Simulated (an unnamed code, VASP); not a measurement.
**In3H2 in VASP and in the unnamed code**

File INCAR:

```
SYSTEM = In3H2
  PREC = Accurate
  ENCUT = 520
  EDIFF = 1E-6
  ISMEAR = 0
  SIGMA = 0.1
  LREAL = .False.
  LASPH = .True.
  NELM = 100
  ALGO = Normal
  ISIF = 2
  LWAVE = .False.
  LCHARG = .False.
  GGA = PE
  NBANDS = 28
```

Contents of KPOINTS:

```
Automatic mesh
0
Gamma
  6 6 4
  0 0 0
```

Contents of POSCAR:

```
In3H2
1.0
    3.9480340672      0.0000000000      0.0000000000
   -1.9740170336      3.4190977972      0.0000000000
    0.0000000000      0.0000000000      6.1424997036
In H
3 2
Direct
    0.0000000000      0.0000000000      0.0000000000
    0.3333333333      0.6666666667      0.6450000000
    0.6666666667      0.3333333333      0.3550000000
    0.3333333333      0.6666666667      0.2450000000
    0.6666666667      0.3333333333      0.7550000000
```

Input for the unnamed code:

```yaml
crystal:
  lattice:
    - [3.9480340672, 0.0, 0.0]
    - [-1.9740170336, 3.4190977972, 0.0]
    - [0.0, 0.0, 6.1424997036]
  atoms:
    - { symbol: In, position: [0.0, 0.0, 0.0] }
    - { symbol: In, position: [0.3333333333, 0.6666666667, 0.645] }
    - { symbol: In, position: [0.6666666667, 0.3333333333, 0.355] }
    - { symbol: H, position: [0.3333333333, 0.6666666667, 0.245] }
    - { symbol: H, position: [0.6666666667, 0.3333333333, 0.755] }
basis:
  ecutwfc: 420
kpoints:
  mp_grid: { grid: [6, 6, 4] }
hamiltonian:
  xc: pbe
scf:
  occupations: { method: gaussian, width: 0.1 }
  lower_state_search: "off"
output:
  forces: true
  stress: true
  eigenvalues: true
```

Alike in both runs: task single point; functional PBE; k mesh 6 × 6 × 4; occupations gaussian, width 0.1 eV; no spin polarisation.

|  | VASP | unnamed code |
| --- | --- | --- |
| version | VASP 6.6.1 | unnamed code |
| potentials or method | VASP PAW PBE potentials, release 64 (In_d, H) | scalar-relativistic, plane waves, PAW |
| plane-wave cutoff (eV) | 520 | 420 |
| valence electrons in the cell | 41 | 41 |

|  | VASP | unnamed code | unnamed code less VASP |
| --- | --- | --- | --- |
| gap on the k mesh at the Fermi level (eV) | none | none | - |
| pressure (GPa) | 6.8 | 6.8 | 0.00 |
| traceless stress, the component that is largest in VASP (GPa) | 4.02 | 4.01 | -0.002 |
| rms of the force components (eV/Å) | 0.431 | 0.431 | -0.0005 |

Atom by atom the forces differ by 0.001 eV/Å (rms over components). A gap of «none» marks a metal or a gap that the smearing closes. With one functional, cell and mesh, what is left measures potentials, basis and numerics.

How long it took:

|  | VASP | unnamed code |
| --- | --- | --- |
| wall time | not given | 5.4 s |
| run on | 1 core | 1 thread |
| processor | Intel Xeon Platinum 8488C (Sapphire Rapids) | Intel Xeon Platinum 8259CL (Skylake/Cascade Lake) |
| launch command | `mpirun -np 1 vasp_std > vasp.out` | `dft run input.yaml --threads 1 --pin off --max-ram 2560MiB --backend cpu --events-out ev --progress --plain --runs-dir out` |

Each run was timed once on a shared host, so it is rough. A run may also have computed things that aren't shown. The unnamed code was a development build.
